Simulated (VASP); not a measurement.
# Au (Fm-3m) in VASP: single point with LDA

Aim: the single point of Au with LDA.

All numbers are computed with VASP 6.6.1; they aren't measurements. Logs are shortened: lines on timing, memory, paths and dates and some standing lists are left out, and cuts for length are marked.

## 1. The cell of the first run

The structure is cubic, space group Fm-3m (No. 225). The conventional cell has a = 4.007 Å, b = 4.007 Å, c = 4.007 Å, α = 90.00°, β = 90.00°, γ = 90.00°. Au (site symmetry m-3m) has 12 Au at 2.83 Å within 3.7 Å.

## 2. Single point, LDA (16.09 Å³/atom)

File INCAR:

```
SYSTEM = Au
PREC = Accurate
ENCUT = 500
EDIFF = 1E-6
ISMEAR = 0
SIGMA = 0.1
LREAL = .FALSE.
LASPH = .TRUE.
NELM = 120
ALGO = Normal
ISIF = 2
LWAVE = .FALSE.
LCHARG = .FALSE.
NBANDS = 12
GGA_COMPAT = .FALSE.
```

File KPOINTS:

```
Automatic mesh
0
G
  18 18 18
  0 0 0
```

File POSCAR:

```
Au
1.0
    0.0000000000      2.0036918950      2.0036918950
    2.0036918950      0.0000000000      2.0036918950
    2.0036918950      2.0036918950      0.0000000000
Au
1
Direct
    0.0000000000      0.0000000000      0.0000000000
```

Potentials or basis: VASP PAW LDA potentials, release 64 (Au).

The run is started by

```bash
$ cat potpaw_LDA.64/Au/POTCAR > POTCAR
$ mpirun -np 1 vasp_std > vasp.out
```

OUTCAR:

```text
SYSTEM = Au
   PREC = Accurate
   ENCUT = 500
   EDIFF = 1E-6
   ISMEAR = 0
   LREAL = .FALSE.
   LASPH = .TRUE.
   NELM = 120
   ISIF = 2

 ion  position               nearest neighbor table
   1  0.000  0.000  0.000-

  LATTYP: Found a face centered cubic cell.
 ALAT       =     4.0073837900

  Lattice vectors:

 A1 = (   0.0000000000,   2.0036918950,   2.0036918950)
 A2 = (   2.0036918950,   0.0000000000,   2.0036918950)
 A3 = (   2.0036918950,   2.0036918950,   0.0000000000)

Analysis of symmetry for initial positions (statically):
=====================================================================
 Subroutine PRICEL returns:
 Original cell was already a primitive cell.

 Routine SETGRP: Setting up the symmetry group for a
 face centered cubic supercell.

 Subroutine GETGRP returns: Found 48 space group operations
 (whereof 48 operations were pure point group operations)
 out of a pool of 48 trial point group operations.

The static configuration has the point symmetry O_h .

Analysis of symmetry for dynamics (positions and initial velocities):
=====================================================================
 Subroutine PRICEL returns:
 Original cell was already a primitive cell.

 Routine SETGRP: Setting up the symmetry group for a
 face centered cubic supercell.

 Subroutine GETGRP returns: Found 48 space group operations
 (whereof 48 operations were pure point group operations)
 out of a pool of 48 trial point group operations.

The dynamic configuration has the point symmetry O_h .

 Subroutine INISYM returns: Found 48 space group operations
 (whereof 48 operations are pure point group operations),
 and found     1 'primitive' translations

----------------------------------------------------------------------------------------

                                     Primitive cell

  volume of cell :      16.0888

  direct lattice vectors                    reciprocal lattice vectors
     0.000000000  2.003691895  2.003691895    -0.249539363  0.249539363  0.249539363
     2.003691895  0.000000000  2.003691895     0.249539363 -0.249539363  0.249539363
     2.003691895  2.003691895  0.000000000     0.249539363  0.249539363 -0.249539363

  length of vectors
     2.833648253  2.833648253  2.833648253     0.432214856  0.432214856  0.432214856

  position of ions in fractional coordinates (direct lattice)
     0.000000000  0.000000000  0.000000000

  ion indices of the primitive-cell ions
   primitive index   ion index
                 1           1

[... 83 lines left out ...]
   NUPDOWN=      -1.0000    fix difference up-down
   EMIN   =  10.00;   EMAX   =-10.00  energy-range for DOS
   EFERMI =   0.00;   METHOD = LEGACY
   ISMEAR =     0;   SIGMA  =   0.10  broadening in eV -4-tet -1-fermi 0-gaus
   EFERMI_NEDOS =   21; number of points for ismear=-14 and -15
   IALGO  =     38    algorithm
   IMIX   =      4    mixing-type and parameters
     AMIX     =   0.40;   BMIX     =  1.00
     AMIX_MAG =   1.60;   BMIX_MAG =  1.00
  volume/ion in A,a.u.               =      16.09       108.57
  Fermi-wavevector in a.u.,A,eV,Ry     =   1.442220  2.725400 28.300090  2.079998
  Thomas-Fermi vector in A             =   2.560764
   LORBIT       =      0    0 simple, 1 ext, 2 COOP (PROOUT), +10 PAW based schemes
   GGA     = CA    functional components
   LHFCALC =     F    Hartree Fock is set to
   AEXX    =    0.0000 exact exchange contribution
   IVDW    =     0    specifies the selected vdW correction
   LEPSILON=     F    determine dielectric tensor
   LRPA    =     F    only Hartree local field effects (RPA)
 non-spin polarized calculation
 Gauss-broadening in eV      SIGMA  =   0.10
  energy-cutoff  :      500.00
  volume of cell :       16.09
 maximum number of plane-waves:       419
 NGX is ok and might be reduce to    24

 number of electron      11.0000001 magnetization

 Free energy of the ion-electron system (eV)
  ---------------------------------------------------
  ext. energy  EPLUGINS =         0.00000000
  ---------------------------------------------------
  free energy    TOTEN  =        -4.43430951 eV

  energy without entropy =       -4.43283356  energy(sigma->0) =       -4.43357154

 E-fermi :  10.2895     XC(G=0): -13.3181

 val. band max:       10.2661247885   @ k =   0.5000   0.1667   0.0556
 cond. band min:      10.3158578032   @ k =   0.5000   0.2778   0.1111
 fundamental gap:      0.0497330147
 Fermi energy:        10.2894503615

 k-point     1 :       0.0000    0.0000    0.0000
  band No.  band energies     occupation
      1      -0.2487      2.00000
      2       5.2577      2.00000
      3       5.2577      2.00000
      4       5.2577      2.00000
      5       6.9595      2.00000
      6       6.9595      2.00000
      7      24.6778      0.00000
      8      28.9668      0.00000
      9      28.9668      0.00000
     10      28.9668      0.00000
     11      34.1855      0.00000
     12      39.4455      0.00000
[... 331 lines left out ...]
 k-point    24 :      -0.2222    0.0556    0.0000
  band No.  band energies     occupation
      1       1.6344      2.00000
      2       4.9471      2.00000
      3       5.5935      2.00000
      4       5.6372      2.00000
      5       6.8413      2.00000
      6       7.3802      2.00000
      7      22.2287      0.00000
      8      25.9802      0.00000
      9      29.3540      0.00000
     10      31.4349      0.00000
     11      32.2976      0.00000
     12      33.6990      0.00000

 [... further k-points ...]

------------------------ aborting loop because EDIFF is reached ----------------------------------------

  FORCE on cell =-STRESS in cart. coord.  units (eV):
  Direction    XX          YY          ZZ          XY          YZ          ZX
  --------------------------------------------------------------------------------------
  -------------------------------------------------------------------------------------
  Total        0.7071279      0.7071279      0.7071279      0.0000000      0.0000000      0.0000000
  in kB       70.4183274     70.4183274     70.4183274      0.0000000      0.0000000      0.0000000
  external PRESSURE =      70.4183274 kB  Pullay stress =       0.0000000 kB

 VOLUME and BASIS-vectors are now :
 -----------------------------------------------------------------------------
  energy-cutoff  :      500.00
  volume of cell :       16.09
      direct lattice vectors                 reciprocal lattice vectors
     0.000000000  2.003691895  2.003691895    -0.249539363  0.249539363  0.249539363
     2.003691895  0.000000000  2.003691895     0.249539363 -0.249539363  0.249539363
     2.003691895  2.003691895  0.000000000     0.249539363  0.249539363 -0.249539363

 POSITION                                       TOTAL-FORCE (eV/Angst)
 -----------------------------------------------------------------------------------
      0.00000      0.00000      0.00000         0.000000      0.000000     -0.000000
 -----------------------------------------------------------------------------------
    total drift:                               -0.000000     -0.000000     -0.000000

  FREE ENERGIE OF THE ION-ELECTRON SYSTEM (eV)
  ---------------------------------------------------
  free  energy   TOTEN  =        -4.4343095143 eV

  energy  without entropy=       -4.4328335625  energy(sigma->0) =       -4.43357154
```

Wall time 16 s (1 thread of Intel Xeon 8481C, shared host); peak memory 0.16 GiB.

What came out:

| Quantity | Value |
| --- | --- |
| Free energy | -4.4343 eV |
| Pressure | 7.0 GPa |
| Band gap on the k mesh | zero (an odd number of electrons rules out a gap without spin polarisation) |

Caveat: the cell stands under pressure; spin-orbit coupling is left out, which moves the levels of the heavy elements.

The gap in the log of VASP goes by the Fermi energy; the results here count the filled bands.